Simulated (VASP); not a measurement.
# Na (P-1) in VASP: notebook, part 2 of 2

VASP 6.6.1.

## Step 3: Single point, LDA (atoms displaced along several vibrational modes)

File INCAR:

```
  PREC = Accurate
  ENCUT = 520
  EDIFF = 1E-6
  ISMEAR = 0
  SIGMA = 0.15
  LREAL = False
  LASPH = True
  NELM = 100
  ALGO = Fast
  ISIF = 2
  LWAVE = False
  LCHARG = True
  LELF = True
  LVHAR = True
  NBANDS = 14
```

File KPOINTS:

```
Automatic mesh
0
Gamma
  15 15 8
```

File POSCAR:

```
Na
1.0
    3.6209798977      0.0000000000      0.0000000000
   -1.8104899489      3.1358605780      0.0000000000
    0.0000000000      0.0000000000      5.8981745703
Na
2
Direct
    0.2044455700      0.6666666667      0.2253652595
    0.7955544300      0.3333333333      0.7746347405
```

Potentials or basis: VASP PAW LDA potentials, release 64 (Na_pv).

Started as:

```bash
$ cat potpaw_LDA.64/Na_pv/POTCAR > POTCAR
$ mpirun -np 1 vasp_std > vasp.out
```

OUTCAR:

```text
PREC = Accurate
   ENCUT = 520
   EDIFF = 1E-6
   ISMEAR = 0
   LREAL = False
   LASPH = True
   NELM = 100
   ISIF = 2

 ion  position               nearest neighbor table
   1  0.204  0.667  0.225-
   2  0.796  0.333  0.775-

  LATTYP: Found a hexagonal cell.
 ALAT       =     3.6209798977
 C/A-ratio  =     1.6288890679

  Lattice vectors:

 A1 = (   3.6209798977,   0.0000000000,   0.0000000000)
 A2 = (  -1.8104899489,   3.1358605780,   0.0000000000)
[... 594 lines left out ...]
------------------------ aborting loop because EDIFF is reached ----------------------------------------

  FORCE on cell =-STRESS in cart. coord.  units (eV):
  Direction    XX          YY          ZZ          XY          YZ          ZX
  --------------------------------------------------------------------------------------
  -------------------------------------------------------------------------------------
  Total       -0.0936910      0.0815309      0.4870786      0.2574658      0.1367552      0.1282430
  in kB       -2.2413414      1.9504387     11.6522337      6.1592761      3.2715521      3.0679194
  external PRESSURE =       3.7871103 kB  Pullay stress =       0.0000000 kB

 VOLUME and BASIS-vectors are now :
 -----------------------------------------------------------------------------
  energy-cutoff  :      520.00
  volume of cell :       66.97
      direct lattice vectors                 reciprocal lattice vectors
     3.620979898  0.000000000  0.000000000     0.276168338  0.159445864  0.000000000
    -1.810489949  3.135860578  0.000000000     0.000000000  0.318891728  0.000000000
     0.000000000  0.000000000  5.898174570     0.000000000  0.000000000  0.169543981

 POSITION                                       TOTAL-FORCE (eV/Angst)
 -----------------------------------------------------------------------------------
     -0.46670      2.09057      1.32924         0.099937      0.106229      0.301338
      2.27719      1.04529      4.56893        -0.099937     -0.106229     -0.301338
 -----------------------------------------------------------------------------------
    total drift:                               -0.000000      0.000000     -0.000000

  FREE ENERGIE OF THE ION-ELECTRON SYSTEM (eV)
  ---------------------------------------------------
  free  energy   TOTEN  =        -2.8199919782 eV

  energy  without entropy=       -2.8087959672  energy(sigma->0) =       -2.81439397
```

OSZICAR:

```text
N       E                     dE             d eps       ncg     rms          rms(c)
DAV:   1     0.101028855014E+03    0.10103E+03   -0.77098E+03 25260   0.979E+02
DAV:   2     0.908185244527E+00   -0.10012E+03   -0.98946E+02 26410   0.280E+02
DAV:   3    -0.278232563309E+01   -0.36905E+01   -0.36873E+01 31978   0.608E+01
DAV:   4    -0.283164860895E+01   -0.49323E-01   -0.49321E-01 27868   0.762E+00
DAV:   5    -0.283271851984E+01   -0.10699E-02   -0.10699E-02 32014   0.112E+00    0.365E-01
RMM:   6    -0.282362417248E+01    0.90943E-02   -0.20068E-03 29756   0.453E-01    0.220E-01
RMM:   7    -0.282004290729E+01    0.35813E-02   -0.29703E-03 29107   0.461E-01    0.574E-02
RMM:   8    -0.281997544293E+01    0.67464E-04   -0.85205E-04 32284   0.430E-01    0.173E-02
RMM:   9    -0.281998573926E+01   -0.10296E-04   -0.34336E-04 34905   0.197E-01    0.101E-02
RMM:  10    -0.281999485720E+01   -0.91179E-05   -0.13491E-04 38378   0.122E-01    0.123E-02
RMM:  11    -0.281999903615E+01   -0.41790E-05   -0.16031E-05 32585   0.412E-02    0.179E-02
RMM:  12    -0.281999215986E+01    0.68763E-05   -0.56544E-06 33112   0.304E-02    0.608E-03
RMM:  13    -0.281999197819E+01    0.18167E-06   -0.70859E-06 26147   0.195E-02
   1 F= -.28199920E+01 E0= -.28143940E+01  d E =-.111960E-01
```

stdout:

```text
POSCAR found type information on POSCAR Na
 POSCAR found :  1 types and       2 ions
 scaLAPACK will be used
 LDA part: xc-table for (Slater(with rela. corr.)+CA(PZ))
 , standard interpolation
 POSCAR, INCAR and KPOINTS ok, starting setup
 FFT: planning ... GRIDC
 FFT: planning ... GRID_SOFT
 FFT: planning ... GRID
 WAVECAR not read
 entering main loop
```

It took 4.6 min on 1 thread of Intel Xeon 6975P-C (Granite Rapids), shared host; peak memory 0.64 GiB.

Results:

```yaml
Free_energy: -2.8200 eV
Pressure: 0.4 GPa
Largest_force: 0.335 eV/Å
Band_gap_on_the_k_mesh: zero (bands 7 and 8 overlap by 4.31 eV)
```

Forces in eV/Å, atoms in the order of the input:
```
Na   0.100  0.106  0.301
Na  -0.100 -0.106 -0.301
```

Stress tensor (GPa, compression positive):
```
-0.22  0.62  0.31
 0.62  0.20  0.33
 0.31  0.33  1.17
```

Levels at points of the mesh, in eV from the Fermi level:
| k point | band 3 | band 4 | band 5 | band 6 | band 7 | band 8 | band 9 | band 10 | band 11 | band 12 |
| --- | --- | --- | --- | --- | --- | --- | --- | --- | --- | --- |
| (0.00, 0.00, 0.00) | -24.93 | -24.93 | -24.92 | -24.92 | -3.52 | 0.62 | 1.03 | 10.31 | 10.43 | 10.93 |
| (0.00, 0.00, 0.50) | -24.93 | -24.93 | -24.92 | -24.92 | -2.59 | -2.20 | 5.84 | 5.87 | 11.01 | 11.05 |

Caveat: the cell differs from its parent crystal (atoms displaced along several vibrational modes).

## Step 4: Single point, LDA (atoms displaced along several vibrational modes)

File INCAR:

```
PREC     = Accurate       # precision mode
ENCUT    = 520            # plane-wave cutoff, eV
EDIFF    = 1E-6           # SCF threshold, eV
ISMEAR   = 0              # smearing method
SIGMA    = 0.15           # smearing width, eV
LREAL    = F              # projectors in reciprocal space
LASPH    = T              # aspherical terms in the spheres
NELM     = 80             # most SCF steps
ALGO     = Fast           # electronic algorithm
ISIF     = 2              # what is computed and relaxed
LWAVE    = F              # write WAVECAR
LCHARG   = F              # write CHGCAR
NBANDS   = 14             # bands
```

KPOINTS is that of step 3.

File POSCAR:

```
Na
1.0
    3.6209798977      0.0000000000      0.0000000000
   -1.8104899489      3.1358605780      0.0000000000
    0.0000000000      0.0000000000      5.8981745703
Na
2
Direct
    0.2044455700      0.6666666667      0.2007135646
    0.7955544300      0.3333333333      0.7992864354
```

Started as:

```bash
$ cat potpaw_LDA.64/Na_pv/POTCAR > POTCAR
$ mpirun -np 1 vasp_std > vasp.out
```

It took 5.3 min on 1 thread of Intel Xeon 6975P-C (Granite Rapids), shared host; peak memory 0.64 GiB.

Results (log left out):

| Item | Value |
| --- | --- |
| Free energy | -2.6820 eV |
| Pressure | 0.8 GPa |
| Largest force | 0.696 eV/Å |
| Band gap on the k mesh | zero (bands 7 and 8 overlap by 3.89 eV) |

Forces in eV/Å, atoms in the order of the input:
```
Na   0.150  0.160  0.661
Na  -0.150 -0.160 -0.661
```

Stress tensor (GPa, compression positive):
```
-0.08  0.88  0.67
 0.88  0.51  0.71
 0.67  0.71  2.03
```

Levels at points of the mesh, in eV from the Fermi level:
```
           k point  band 4  band 5  band 6  band 7  band 8  band 9  band 10  band 11
(0.00, 0.00, 0.00)  -24.99  -24.97  -24.96   -3.54    0.72    1.00    10.30    10.31
(0.00, 0.00, 0.50)  -24.99  -24.97  -24.96   -2.76   -2.00    5.85     5.88    10.77
```

Caveat: the cell differs from its parent crystal (atoms displaced along several vibrational modes).

## Step 5: The runs side by side

| cell | gap on the mesh (eV) | pressure (GPa) | largest force (eV/Å) |
| --- | --- | --- | --- |
| as given, atomic positions A | none | 0.5 | 0.40 |
| as given, atomic positions B | none | 0.4 | 0.33 |
| as given, atomic positions C | none | 0.8 | 0.70 |

Alike in all rows: task single point; level LDA; potentials or basis VASP PAW LDA potentials, release 64 (Na_pv); no spin polarisation; k mesh 15 × 15 × 8; cutoff (eV) 520; smearing gaussian 0.15 eV.

Absolute energies hang on the potentials; compare differences alone.
